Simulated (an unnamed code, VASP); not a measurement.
K in VASP and in the unnamed code

The input INCAR:

```
ALGO = Normal
EDIFF = 1E-6
ENCUT = 520
ISIF = 2
ISMEAR = -1
LASPH = T
LCHARG = T
LELF = T
LREAL = F
LVHAR = T
LWAVE = F
NBANDS = 16
NELM = 80
PREC = Accurate
SIGMA = 0.1
```

File KPOINTS:

```
k-points
0
Gamma
  9 9 5
```

Contents of POSCAR:

```
K
1.0
    4.6269112810      0.0000000000      0.0000000000
   -2.3134556405      4.0070227104      0.0000000000
    0.0000000000      0.0000000000      7.5340290846
K
2
Direct
    0.3333333333      0.6666666667      0.2500000000
    0.6666666667      0.3333333333      0.7500000000
```

Input for the unnamed code:

```yaml
crystal:
  lattice:
    - [4.626911281, 0.0, 0.0]
    - [-2.3134556405, 4.0070227104, 0.0]
    - [0.0, 0.0, 7.5340290846]
  atoms:
    - { symbol: K, position: [0.3333333333, 0.6666666667, 0.25] }
    - { symbol: K, position: [0.6666666667, 0.3333333333, 0.75] }
hamiltonian:
  xc: lda
  pseudopotentials:
    kind: paw
    paw:
      K: "pseudopotentials/K.paw"
basis:
  ecutwfc: 420
  fft_grid_basis: typed
kpoints:
  mp_grid: { grid: [9, 9, 5], shift: [0, 0, 0] }
magnetization:
  spin_polarized: false
scf:
  occupations: { method: fermi_dirac, width: 0.1 }
  lower_state_search: "off"
output:
  stress: true
```

Alike in both runs: task single point; functional LDA; k mesh 9 × 9 × 5; occupations fermi-dirac, width 0.1 eV; no spin polarisation.

|  | VASP | unnamed code |
| --- | --- | --- |
| version | VASP 6.6.1 | unnamed code |
| potentials or method | VASP PAW LDA potentials, release 64 (K_sv), cutoff 520 eV | plane waves (420 eV) with PAW, scalar-relativistic |
| valence electrons in the cell | 18 | 18 |

```tsv
	VASP	unnamed code	unnamed code less VASP
pressure (GPa)	-0.3	-0.3	+0.01
```

LDA's correlation is that of Perdew and Zunger in VASP and of Perdew and Wang (1992) in the unnamed code.
